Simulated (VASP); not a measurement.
A run of VASP 6.6.1 is set up as follows.

The input INCAR:

```
SYSTEM = Co3Ni5BRu15
ALGO = Normal ; EDIFF = 1E-6
ENCUT = 420 ; GGA = PE
GGA_COMPAT = .False. ; ISIF = 2
ISMEAR = -1 ; ISYM = -1
LASPH = .True. ; LCHARG = .True.
LELF = .True. ; LREAL = Auto
LVHAR = .True. ; LWAVE = .False.
NBANDS = 163 ; NELM = 120
PREC = Accurate ; SIGMA = 0.2077
```

KPOINTS

```
explicit points
1
Reciprocal
  0.25000000   0.25000000   0.25000000 1
```

The input POSCAR:

```
Co3Ni5BRu15
1.0
    6.6433420000      0.4249620000      0.2441070000
    0.4249620000      7.1034400000     -0.0231330000
    0.2441070000     -0.0231330000      6.5337520000
Ru Ni Co B
15 5 3 1
Direct
    0.4005118289      0.3847209459      0.0068501236
    0.5982221964      0.3801732199      0.3130315202
    0.9032745179      0.6622148129      0.2306460947
    0.7292530492      0.2078497118      0.8823235735
    0.6490899018      0.9640291001      0.1976144023
    0.2997016513      0.1297435642      0.3785690193
    0.8767289233      0.8895594069      0.7908334308
    0.0862620834      0.1255511114      0.8076295512
    0.8562625386      0.1269491182      0.4687885360
    0.0461327785      0.2975288389      0.1490482651
    0.9603017986      0.5437895686      0.8398973657
    0.6157641388      0.6733843346     -0.0021364351
    0.6523041810      0.5561749570      0.6396457929
    0.4696035325      0.0277439463      0.6648560109
    0.3532245758      0.3651204366      0.6646840498
    0.3356535150      0.7296700911      0.7038300636
    1.0062682860      0.4131645897      0.5117648487
    0.0544803339      0.9495981513      0.1073602156
    0.2334759020      0.7066248441      0.0487860957
    0.0968010249      0.8162217307      0.4469739362
    0.3432941899      0.0240337770      0.9982050832
    0.2669147796      0.4918155859      0.3357171199
    0.4764689641      0.7211826908      0.3697824328
    0.7713758441      0.8346680588      0.4955214298
```

Potentials or basis: VASP PAW PBE potentials, release 64 (Ru_pv, Ni, Co, B).

Run with:

```bash
$ cat potpaw_PBE.64/Ru_pv/POTCAR potpaw_PBE.64/Ni/POTCAR potpaw_PBE.64/Co/POTCAR potpaw_PBE.64/B/POTCAR > POTCAR
$ mpirun -np 1 vasp_std > vasp.out
```

Q: Predict the pressure.

A: 15.0 GPa.

Q: Estimate the largest force.

A: 5.763 eV/Å.

Stress tensor (GPa, compression positive):
```
16.31 -2.62  1.65
-2.62 12.23  3.34
 1.65  3.34 16.45
```

Caveat: the atoms stand as in a frame of molecular dynamics. Spin polarisation is off, so any magnetic state and its effect on volume and gap are missing.

Run time: the PBE single point behind this (24 atoms in its input) needed 7.8 min of wall time on one MPI rank of Intel Xeon 8259CL. The host was shared, so the time is rough.
